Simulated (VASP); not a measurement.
A run of VASP 6.6.1:

File INCAR:

```
  ALGO = Normal
  EDIFF = 1E-6
  ENCUT = 600
  GGA = PE
  GGA_COMPAT = F
  ISIF = 2
  ISMEAR = 1
  LASPH = T
  LCHARG = T
  LELF = T
  LREAL = F
  LVHAR = T
  LWAVE = F
  NBANDS = 47
  NELM = 120
  PREC = Accurate
  SIGMA = 0.0146
```

Contents of KPOINTS:

```
k-points
0
Gamma
  6 6 6
```

POSCAR

```
K2MoF6
1.0
    0.0000000000      4.1399530000      4.1399530000
    4.1399530000      0.0000000000      4.1399530000
    4.1399530000      4.1399530000      0.0000000000
Mo F K
1 6 2
Direct
    0.0000000000      0.0000000000      0.0000000000
    0.7650000000      0.2350000000      0.2350000000
    0.2350000000      0.7650000000      0.2350000000
    0.2350000000      0.7650000000      0.7650000000
    0.7650000000      0.2350000000      0.7650000000
    0.2350000000      0.2350000000      0.7650000000
    0.7650000000      0.7650000000      0.2350000000
    0.2500000000      0.2500000000      0.2500000000
    0.7500000000      0.7500000000      0.7500000000
```

Potentials or basis: VASP PAW PBE potentials, release 64 (Mo_sv, F, K_sv).

Launch:

```bash
$ cat potpaw_PBE.64/Mo_sv/POTCAR potpaw_PBE.64/F/POTCAR potpaw_PBE.64/K_sv/POTCAR > POTCAR
$ mpirun -np 1 vasp_std > vasp.out
```

Hardware: 1 thread of Intel Xeon 8481C, with other jobs on the host.

Problem. Estimate the wall time of this run.

Solution. It took 2.6 min on 1 thread of Intel Xeon 8481C (shared host), peak memory 0.38 GiB. Counts: scf iterations 14, k points 16.
